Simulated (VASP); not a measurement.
A run of VASP 6.6.1:

The input INCAR:

```
PREC = Accurate
ENCUT = 520
EDIFF = 1E-7
ISMEAR = 0
SIGMA = 0.02
LREAL = Auto
LASPH = True
NELM = 80
ALGO = Normal
ISIF = 2
LWAVE = False
LCHARG = True
GGA = PE
LELF = True
LVHAR = True
NBANDS = 46
```

File KPOINTS:

```
Automatic mesh
0
Gamma
  12 12 2
```

POSCAR

```
SiC
1.0
    2.9997110359      0.0000000000      0.0000000000
   -1.4998555179      2.5978259611      0.0000000000
    0.0000000000      0.0000000000     19.6126153692
Si C
8 8
Direct
    0.3333333333      0.6666666667      0.2501307150
    0.6666666667      0.3333333333      0.7501307150
    0.3333333333      0.6666666667      0.6249912610
    0.6666666667      0.3333333333      0.1249912610
    0.0000000000      0.0000000000      0.0000839301
    0.0000000000      0.0000000000      0.5000839301
    0.3333333333      0.6666666667      0.8751553067
    0.6666666667      0.3333333333      0.3751553067
    0.3333333333      0.6666666667      0.9689090392
    0.6666666667      0.3333333333      0.4689090392
    0.0000000000      0.0000000000      0.0938643873
    0.0000000000      0.0000000000      0.5938643873
    0.3333333333      0.6666666667      0.3441128435
    0.6666666667      0.3333333333      0.8441128435
    0.3333333333      0.6666666667      0.7187525173
    0.6666666667      0.3333333333      0.2187525173
```

Potentials or basis: VASP PAW PBE potentials, release 64 (Si, C).

Launch:

```bash
$ cat potpaw_PBE.64/Si/POTCAR potpaw_PBE.64/C/POTCAR > POTCAR
$ mpirun -np 1 vasp_std > vasp.out
```

Hardware: 1 thread of Oxide Virtual Turin-like Processor, with other jobs on the host.

Q: How long does it take, and how much memory?

A: It took 12 min on 1 thread of Oxide Virtual Turin-like Processor, with other jobs on the host, peak memory 0.33 GiB. Counts: scf iterations 16, k points 38.
